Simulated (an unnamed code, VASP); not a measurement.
# NaHF2 in VASP and in the unnamed code

```xyz
4
Lattice="1.8338 1.0588 4.2402 -1.8338 1.0588 4.2402 0.0000 -2.1175 4.2402" Properties=species:S:1:pos:R:3 pbc="T T T"
Na    0.0000    0.0000    0.0000
H     0.0000    0.0000    6.3603
F     0.0000    0.0000    5.3030
F     0.0000    0.0000    7.4175
```

Alike in both runs: task single point; functional PBEsol; dispersion D3(BJ); k mesh 9 × 9 × 9; occupations gaussian, width 0.05 eV; no spin polarisation.

|  | VASP | unnamed code |
| --- | --- | --- |
| version | VASP 6.6.1 | unnamed code |
| potentials or method | VASP PAW PBE potentials, release 64 (Na_pv, H, F) | scalar-relativistic, plane waves, PAW |
| plane-wave cutoff (eV) | 520 | 520 |
| valence electrons in the cell | 22 | 24 |

VASP gave:

| Quantity | Value |
| --- | --- |
| gap on the k mesh at the Fermi level (eV) | 6.59 |
| least direct gap on the mesh (eV) | 6.60 |
| pressure (GPa) | 5.1 |
| traceless stress, the component that is largest in VASP (GPa) | 16.69 |
| rms of the force components (eV/Å) | 1.303 |

Problem. What did the unnamed code give for the same quantities?

Solution. gap on the k mesh at the Fermi level (eV): 6.60; least direct gap on the mesh (eV): 6.61; pressure (GPa): 5.1; traceless stress, the component that is largest in VASP (GPa): 16.24; rms of the force components (eV/Å): 1.270.

VASP's potentials were made for PBE, not for PBEsol. Atom by atom the forces differ by 0.033 eV/Å (rms over components). VASP's potentials hold 22 valence electrons a cell and the unnamed code's 24, so a difference there can come from the potentials and not from the codes.

Time and hardware:

|  | VASP | unnamed code |
| --- | --- | --- |
| wall time | not given | 8.5 s |
| run on | 1 core | 1 thread |
| processor | virtual AMD Turin | Arm Neoverse N1 |
| launch command | `mpirun -np 1 vasp_std > vasp.out` | `dft run input.yaml --threads 1 --pin off --max-ram 2048MiB --backend cpu --events-out ev --progress --plain --runs-dir out` |

Each run was timed once on a shared host, so it is rough. A run may also have computed things that aren't shown. The unnamed code was a development build. These times show the scale of the cost.
